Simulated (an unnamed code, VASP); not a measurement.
**Ta4O in VASP and in the unnamed code**

```xyz
5
Lattice="5.4691 0.0000 0.0000 -2.7346 4.7364 0.0000 0.0000 0.0000 4.4610" Properties=species:S:1:pos:R:3 pbc="T T T"
Ta   -1.4084    3.9708    2.2305
Ta    0.0000    1.5313    2.2305
Ta    1.4084    3.9708    2.2305
Ta    0.0000    0.0000    0.0000
O     0.0000    3.1576    0.0000
```

Alike in both runs: task relaxation of cell and atoms; functional PBE; k mesh 12 × 12 × 8; occupations gaussian, width 0.1 eV; no spin polarisation.

|  | VASP | unnamed code |
| --- | --- | --- |
| version | VASP 6.6.1 | unnamed code |
| potentials or method | VASP PAW PBE potentials, release 64 (Ta_pv, O) | scalar-relativistic, plane waves, PAW |
| plane-wave cutoff (eV) | 600 | 420 |
| valence electrons in the cell | 50 | 58 |

|  | VASP | unnamed code | unnamed code less VASP |
| --- | --- | --- | --- |
| gap on the k mesh at the Fermi level, each at its own relaxed structure (eV) | none | none | - |
| relaxed volume (Å³/atom) | 23.10 | 23.10 | -0.003 |
| relaxed length of the cell vector where the two differ most in proportion (Å) | 4.459 | 4.459 | -0.0006 |

A gap of «none» marks a metal or a gap that the smearing closes. VASP's potentials hold 50 valence electrons a cell and the unnamed code's 58, so a difference there can come from the potentials and not from the codes.

Neither program's run includes spin-orbit coupling.

Time and hardware:

- unnamed code: 52 s of wall time on 1 thread of an AMD EPYC 9R45 (Zen 5), started by `dft run input.yaml --threads 1 --pin off --max-ram 2560MiB --backend cpu --events-out ev --progress --plain --runs-dir out`.

Each time is that of a single run on a host shared with other jobs, which can slow it. The unnamed code's time covers its whole relaxation, of 4 steps. The unnamed code was a development build.
